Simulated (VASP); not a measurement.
YHg2S4 (a cell with a defect): density of states with PBE

The system is YHg2S4 (a cell with a defect).

```
S Hg Y
1.0
     6.04246    3.45706   -0.07066
    -1.97022    3.38097    0.00264
     1.97626    3.38943    6.51322
S Hg Y
4 2 1
Direct
  0.27611 0.60750 0.77989
  0.77646 0.10828 0.76797
  0.20292 0.86107 0.26435
  0.71205 0.37758 0.26117
  0.46235 0.79994 0.40612
  0.96448 0.29098 0.41248
  0.50018 0.50171 0.00422
```

```yaml
Program: VASP 6.6.1
Task: density of states
Functional: PBE
Potentials_or_basis: VASP PAW PBE potentials, release 64 (S, Hg, Y_sv)
Cutoff: 520 eV
k_mesh: 3 × 5 × 3, shifted
Occupations: gaussian, width 0.028 eV
Spin: no spin polarisation
Dipole_correction: no
k_mesh_for_the_DOS: 5 × 8 × 5
Charge: 1
Occupations_for_the_DOS: tetrahedron
Further_INCAR_settings: ALGO = Normal; EDIFF = 1e-06; NELECT = 58.0
```

| Item | Value |
| --- | --- |
| Valence electrons inside the program's atomic spheres | S 3.56, 3.66, 3.69, 3.62; Hg 10.52, 10.55; Y 9.32 |

Levels at points of the mesh, in eV from the Fermi level:
```csv
k point,band 25,band 26,band 27,band 28,band 29,band 30,band 31,band 32,band 33,band 34
"(0.00, 0.00, 0.00)",-0.57,-0.53,-0.10,0.31,0.44,0.51,1.50,2.48,3.44,4.21
"(0.00, 0.50, 0.00)",-1.38,-1.31,-1.14,-0.52,-0.44,-0.29,3.17,3.55,3.97,4.49
```

It took 9.4 min on 1 thread of AMD EPYC 7R13 Processor (Zen 3), on a shared host, peak memory 0.68 GiB.

Caveat: the cell carries a net charge on a neutralising background, which shifts energy and pressure; the cell is charged against a uniform background, so pressure and absolute levels hang on convention; spin-orbit coupling is left out, which moves the levels of the heavy elements.
